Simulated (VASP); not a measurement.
A run of VASP 6.6.1:

File INCAR:

```
SYSTEM = Pt
PREC = Accurate
ENCUT = 500
EDIFF = 1E-6
ISMEAR = 0
SIGMA = 0.1
LREAL = .False.
LASPH = .True.
NELM = 120
ALGO = Normal
ISIF = 2
LWAVE = .False.
LCHARG = .True.
GGA = PE
IVDW = 12
LELF = .True.
LVHAR = .True.
NBANDS = 11
GGA_COMPAT = .False.
```

The input KPOINTS:

```
Automatic mesh
0
Gamma
  18 18 18
  0 0 0
```

POSCAR

```
Pt
1.0
    0.0000000000      1.9641711729      1.9641711729
    1.9641711729      0.0000000000      1.9641711729
    1.9641711729      1.9641711729      0.0000000000
Pt
1
Direct
    0.0000000000      0.0000000000      0.0000000000
```

Potentials or basis: VASP PAW PBE potentials, release 64 (Pt).

Run with:

```sh
$ cat potpaw_PBE.64/Pt/POTCAR > POTCAR
$ mpirun -np 1 vasp_std > vasp.out
```

Hardware: 1 thread of Intel Xeon 8481C, on a shared host.

**Question.** Estimate the wall time of this run.

**Answer.** Wall time 18 s on 1 thread of Intel Xeon 8481C (shared host), peak memory 0.16 GiB. Counts: scf iterations 11, k points 195.
